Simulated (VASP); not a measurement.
Wanted: the native input for a VASP 6.6.1 run.

| Item | Value |
| --- | --- |
| Task | single point |
| Functional | r2SCAN |
| Potentials or basis | VASP PAW PBE potentials, release 64 (Si, O, N, H) |
| Cutoff | 580 eV |
| k mesh | 1 × 1 × 1 |
| Occupations | fermi-dirac, width 0.01 eV |
| Spin | no spin polarisation |
| Dipole correction | no |
| Further INCAR settings | LREAL = Auto; ALGO = Normal; EDIFF = 1e-06; NBANDS = 234 |

Si24HNO47 (a cell with a defect):

```
Si O N H
1.0
    10.04164    0.00000    0.00000
    -5.02082    8.69631    0.00000
     0.00000    0.00000   11.01855
Si O N H
24 47 1 1
Direct
  0.99777 0.23762 0.16867
  0.25833 0.26342 0.99878
  0.23389 0.99873 0.33347
  0.00177 0.24217 0.66534
  0.26399 0.26144 0.49958
  0.23375 0.00195 0.83267
  0.99606 0.73665 0.16718
  0.25699 0.76400 0.00024
  0.23819 0.50271 0.33095
  0.99827 0.73850 0.66560
  0.25830 0.76050 0.49817
  0.23719 0.50361 0.83397
  0.49522 0.23685 0.16539
  0.76082 0.26300 0.00176
  0.73523 0.99863 0.33209
  0.50072 0.23385 0.66840
  0.76085 0.26050 0.50060
  0.73976 0.00295 0.83174
  0.49587 0.74343 0.16211
  0.75867 0.76146 0.99843
  0.73316 0.49715 0.33373
  0.49865 0.74113 0.66636
  0.75850 0.76016 0.49930
  0.73704 0.49973 0.83377
  0.07700 0.36536 0.27598
  0.12388 0.20689 0.10117
  0.19962 0.12267 0.39968
  0.41650 0.29191 0.06256
  0.36728 0.07899 0.23024
  0.07976 0.37612 0.76815
  0.29019 0.42403 0.93759
  0.12884 0.21081 0.60114
  0.20436 0.13289 0.89301
  0.42020 0.28354 0.56386
  0.37349 0.07666 0.73451
  0.07512 0.87103 0.26918
  0.29081 0.92033 0.43515
  0.12380 0.70450 0.10410
  0.20124 0.62817 0.39415
  0.42093 0.80357 0.06002
  0.36165 0.58458 0.22055
  0.07663 0.87638 0.76517
  0.28063 0.92137 0.93929
  0.12624 0.70709 0.60257
  0.20471 0.63112 0.89691
  0.41754 0.79098 0.56180
  0.37358 0.58399 0.73356
  0.57529 0.37105 0.26795
  0.78630 0.41785 0.43719
  0.62334 0.20595 0.10164
  0.70653 0.12709 0.39755
  0.91889 0.29694 0.06913
  0.86809 0.07642 0.22865
  0.57963 0.37085 0.76878
  0.79214 0.42175 0.93723
  0.62961 0.20303 0.60586
  0.71020 0.12990 0.89893
  0.92242 0.29618 0.56210
  0.87372 0.08329 0.72937
  0.57504 0.87212 0.26882
  0.78975 0.91764 0.43344
  0.62352 0.71093 0.09947
  0.69646 0.62164 0.39889
  0.91572 0.78980 0.06421
  0.86834 0.57891 0.23282
  0.58037 0.87822 0.76616
  0.79356 0.92025 0.93205
  0.62529 0.70757 0.60240
  0.70284 0.62576 0.89720
  0.91715 0.78868 0.56095
  0.87207 0.58102 0.73213
  0.31773 0.43388 0.43227
  0.43474 0.50207 0.43603
```

These files were run (other wordings do the same):

POSCAR

```
Si24HNO47
1.0
   10.0416380575      0.0000000000      0.0000000000
   -5.0208190287      8.6963136534      0.0000000000
    0.0000000000      0.0000000000     11.0185484178
Si O N H
24 47 1 1
Direct
   -0.0022343358      0.2376239210      0.1686710569
    0.2583291377      0.2634189026     -0.0012249601
    0.2338927300     -0.0012704886      0.3334718584
    0.0017704317      0.2421691412      0.6653381799
    0.2639857189      0.2614385110      0.4995787921
    0.2337534895      0.0019499980      0.8326670723
   -0.0039414806      0.7366483648      0.1671768239
    0.2569915854      0.7639969915      0.0002414087
    0.2381913092      0.5027107795      0.3309520083
   -0.0017315232      0.7385011816      0.6656017536
    0.2582993432      0.7605035402      0.4981716476
    0.2371897497      0.5036145758      0.8339691999
    0.4952219783      0.2368517951      0.1653873500
    0.7608203894      0.2630010699      0.0017551585
    0.7352322842     -0.0013743181      0.3320940757
    0.5007171703      0.2338525230      0.6683971533
    0.7608497795      0.2605027924      0.5006046860
    0.7397635166      0.0029496599      0.8317407502
    0.4958677839      0.7434250952      0.1621090027
    0.7586670694      0.7614638298     -0.0015653702
    0.7331566257      0.4971487965      0.3337318588
    0.4986504830      0.7411333916      0.6663582592
    0.7585045003      0.7601573452      0.4993019281
    0.7370393108      0.4997273618      0.8337746313
    0.0770003308      0.3653605271      0.2759750235
    0.1238814380      0.2068876554      0.1011704990
    0.1996235399      0.1226662562      0.3996847422
    0.4165009702      0.2919086439      0.0625609945
    0.3672805437      0.0789860736      0.2302404646
    0.0797553966      0.3761183772      0.7681458915
    0.2901880657      0.4240342363      0.9375870617
    0.1288426348      0.2108059412      0.6011427696
    0.2043567042      0.1328862161      0.8930132837
    0.4201984678      0.2835409658      0.5638642042
    0.3734865330      0.0766573067      0.7345120737
    0.0751248680      0.8710322671      0.2691778353
    0.2908120283      0.9203251396      0.4351492402
    0.1237978295      0.7045010191      0.1040959169
    0.2012357257      0.6281691674      0.3941450801
    0.4209298284      0.8035662492      0.0600225739
    0.3616486165      0.5845793014      0.2205522730
    0.0766330107      0.8763811766      0.7651675142
    0.2806262687      0.9213661897      0.9392866424
    0.1262365527      0.7070861818      0.6025724613
    0.2047085460      0.6311202301      0.8969128798
    0.4175370894      0.7909760474      0.5617968534
    0.3735844778      0.5839897243      0.7335559847
    0.5752905222      0.3710528452      0.2679502374
    0.7863042339      0.4178527657      0.4371920606
    0.6233373748      0.2059489545      0.1016415366
    0.7065269050      0.1270911086      0.3975535101
    0.9188889999      0.2969433551      0.0691343675
    0.8680874699      0.0764192312      0.2286466730
    0.5796313537      0.3708491805      0.7687839722
    0.7921404095      0.4217484692      0.9372276378
    0.6296111454      0.2030262508      0.6058644347
    0.7101965960      0.1298990744      0.8989273302
    0.9224192254      0.2961814150      0.5620994249
    0.8737215910      0.0832940038      0.7293744184
    0.5750351881      0.8721234276      0.2688180882
    0.7897539552      0.9176366924      0.4334444029
    0.6235231430      0.7109259739      0.0994704964
    0.6964596547      0.6216378521      0.3988891416
    0.9157213920      0.7898028470      0.0642132296
    0.8683430852      0.5789050157      0.2328217235
    0.5803729282      0.8782214808      0.7661636240
    0.7935647535      0.9202484452      0.9320509557
    0.6252931652      0.7075691789      0.6024025002
    0.7028431183      0.6257571014      0.8971965938
    0.9171511997      0.7886766159      0.5609497220
    0.8720662118      0.5810180560      0.7321309224
    0.3177335511      0.4338770934      0.4322675677
    0.4347408975      0.5020675546      0.4360289289
```

INCAR.step1

```
SYSTEM = Si24HNO47
PREC = Accurate
ENCUT = 580
ISMEAR = -1
SIGMA = 0.01
LREAL = Auto
LASPH = .TRUE.
NELM = 120
NBANDS = 234
GGA = PE
ALGO = Normal
EDIFF = 1E-5
LWAVE = .TRUE.
LCHARG = .FALSE.
GGA_COMPAT = .FALSE.
```

INCAR.step2

```
SYSTEM = Si24HNO47
PREC = Accurate
ENCUT = 580
EDIFF = 1E-6
ISMEAR = -1
SIGMA = 0.01
LREAL = Auto
LASPH = .TRUE.
NELM = 120
ALGO = Normal
ISIF = 2
LWAVE = .FALSE.
LCHARG = .FALSE.
METAGGA = R2SCAN
LMIXTAU = .TRUE.
NBANDS = 234
ISTART = 1
GGA_COMPAT = .FALSE.
```

KPOINTS

```
regular mesh
0
G
  1 1 1
  0 0 0
```

Potentials or basis: VASP PAW PBE potentials, release 64 (Si, O, N, H).

Launch:

```console
$ cat potpaw_PBE.64/Si/POTCAR potpaw_PBE.64/O/POTCAR potpaw_PBE.64/N/POTCAR potpaw_PBE.64/H/POTCAR > POTCAR
$ cp INCAR.step1 INCAR
$ mpirun -np 1 vasp_gam > vasp.out
$ cp INCAR.step2 INCAR
$ mpirun -np 1 vasp_gam > vasp.out
```

Results of the run:

| Quantity | Value |
| --- | --- |
| Pressure | -5.0 GPa |
| Largest force | 0.309 eV/Å |
| Band gap on the k mesh | 5.39 eV |

Caveat: the k points lie up to 0.72 Å⁻¹ apart; the PAW data sets were made with another functional, which shifts forces and pressure a little.

Run time: 24 min on 1 thread of AMD EPYC 9755 128-Core Processor (shared host), peak memory 1.2 GiB.
